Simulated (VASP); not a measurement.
A run of VASP 6.6.1 is set up as follows.

File INCAR:

```
ALGO = Normal
DIPOL = 0.5 0.5 0.500
EDIFF = 1E-6
ENCUT = 520
GGA = PS
IDIPOL = 3
ISIF = 2
ISMEAR = -1
LASPH = True
LCHARG = True
LDIPOL = True
LELF = True
LREAL = False
LVACPOTAV = True
LVHAR = True
LWAVE = False
NBANDS = 39
NELM = 100
PREC = Accurate
SIGMA = 0.08
```

Contents of KPOINTS:

```
k-points
0
Gamma
  15 15 1
```

The input POSCAR:

```
Pt
1.0
    2.7711828927      0.0000000000      0.0000000000
    0.0000000000      2.7711828927      0.0000000000
    0.0000000000      0.0000000000     31.6850000000
Pt
6
Direct
    0.2500000000      0.2500000000      0.3471680205
    0.7500000000      0.7500000000      0.4074144978
    0.2500000000      0.2500000000      0.4690711232
    0.7500000000      0.7500000000      0.5309288765
    0.2500000000      0.2500000000      0.5925855024
    0.7500000000      0.7500000000      0.6528319795
```

Potentials or basis: VASP PAW PBE potentials, release 64 (Pt).

The run is started by

```console
$ cat potpaw_PBE.64/Pt/POTCAR > POTCAR
$ mpirun -np 1 vasp_std > vasp.out
```

(1) Predict the largest force.

(2) Predict the band gap on the k mesh.

Answers

(1) 0.014 eV/Å.

(2) zero (bands 30 and 31 overlap by 1.34 eV).

Caveat: the PAW data sets were made with another functional, which shifts forces and pressure a little; spin-orbit coupling is left out, which moves the levels of the heavy elements.

Timing: the PBEsol single point behind this (6 atoms in its input) needed 6.6 min of wall time on one MPI rank of Intel Xeon 6975P-C (Granite Rapids). The host was shared with other jobs, which can slow a run.
